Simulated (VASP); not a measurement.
Here is a VASP 6.6.1 calculation.

File POSCAR:

```
ZrSi10N16
1.0
    7.6633883300      0.0000000000      0.0000000000
   -3.8316941700      6.6366889800      0.0000000000
    0.0000000000      0.0000000000      5.8522780000
Si Zr N
10 1 16
Direct
    0.2172431900      0.8278401900      0.3793674000
    0.8360723300      0.6058257500      0.1176807300
    0.1777744000      0.4065122100      0.3785778300
    0.5621550900      0.7308312200      0.3720855600
    0.7831891600      0.1663353100      0.1245490400
    0.2224615900      0.8246640500      0.8597948700
    0.8073597800      0.5834148400      0.6197029700
    0.1835479200      0.3932838600      0.8660694800
    0.5833875100      0.7643973200      0.8698773200
    0.7576434000      0.1733542200      0.6159836200
    0.4253679000      0.2530438500      0.1384652300
    0.3109621600      0.6670443900      0.3602294700
    0.7298722100      0.3538345800      0.1153267900
    0.9549113400      0.6878202400      0.3745545600
    0.2680451900      0.9401525300      0.1200931900
    0.6666104400      0.6991881600      0.1148655800
    0.3834644800      0.3907289100      0.3910032600
    0.0442792200      0.2938106400      0.1255179700
    0.6940315000      0.0169052300      0.3682015900
    0.3231123100      0.6595893100      0.8744558700
    0.6825726300      0.3383877400      0.6075705900
    0.9597911500      0.6805557200      0.8632880700
    0.2940463000      0.9485976500      0.6197945000
    0.6717240600      0.7146733100      0.6258690000
    0.3482293800      0.3164183200      0.8586400300
    0.0271315600      0.3153109400      0.6221757200
    0.6966094400      0.0285177000      0.8729317800
```

File INCAR.step1:

```
ALGO = Normal
EDIFF = 1E-5
ENCUT = 580
GGA = PE
GGA_COMPAT = False
ISIF = 2
ISMEAR = -1
LASPH = True
LREAL = False
LWAVE = True
NBANDS = 85
NELECT = 136.0
NELM = 120
PREC = Accurate
SIGMA = 0.01
```

The input INCAR.step2:

```
AEXX = 0.1
ALGO = Normal
EDIFF = 1E-6
ENCUT = 580
GGA_COMPAT = False
ISIF = 2
ISMEAR = -1
ISTART = 1
LASPH = True
LCHARG = True
LELF = True
LHFCALC = True
LMIXTAU = True
LREAL = False
LVHAR = True
LWAVE = False
METAGGA = R2SCAN
NBANDS = 85
NELECT = 136.0
NELM = 120
PREC = Accurate
PRECFOCK = Fast
SIGMA = 0.01
```

Contents of KPOINTS:

```
k-points
0
Gamma
  1 1 1
```

Potentials or basis: VASP PAW PBE potentials, release 64 (Si, Zr_sv, N).

Command:

```bash
$ cat potpaw_PBE.64/Si/POTCAR potpaw_PBE.64/Zr_sv/POTCAR potpaw_PBE.64/N/POTCAR > POTCAR
$ cp INCAR.step1 INCAR
$ mpirun -np 1 vasp_gam > vasp.out
$ cp INCAR.step2 INCAR
$ mpirun -np 1 vasp_gam > vasp.out
```

Question: Predict the largest force.

Answer: 0.556 eV/Å.

Forces in eV/Å, atoms in the order of the input:
```
Si   0.029 -0.029  0.021
Si   0.049 -0.058 -0.015
Si   0.292  0.052  0.023
Si   0.012 -0.056  0.029
Si   0.006  0.137 -0.052
Si  -0.063  0.037 -0.035
Si   0.005 -0.022 -0.019
Si   0.269 -0.092 -0.022
Si   0.058  0.047 -0.036
Si  -0.047  0.144  0.026
Zr  -0.077 -0.051 -0.104
N    0.021 -0.037  0.079
N    0.122  0.035  0.068
N    0.052 -0.117 -0.086
N    0.080 -0.215  0.049
N   -0.077 -0.023 -0.024
N   -0.470  0.095 -0.156
N   -0.163  0.155  0.031
N   -0.020  0.205 -0.047
N    0.061  0.009 -0.025
N    0.416  0.139  0.046
N    0.011 -0.075  0.074
N   -0.049 -0.490 -0.043
N   -0.129 -0.109  0.014
N   -0.461  0.212  0.228
N    0.048  0.102 -0.054
N    0.026  0.006  0.029
```

Caveat: the k points lie up to 1.07 Å⁻¹ apart, too coarse for converged energies, forces and pressures; the cell carries a net charge on a neutralising background, which shifts energy and pressure; the PAW data sets were made with another functional, which shifts forces and pressure a little.

Run time: the r2SCANh single point behind this (27 atoms in its input) took 5.5 min on one MPI rank of Intel Xeon 8481C. The host was shared, so the time is rough.
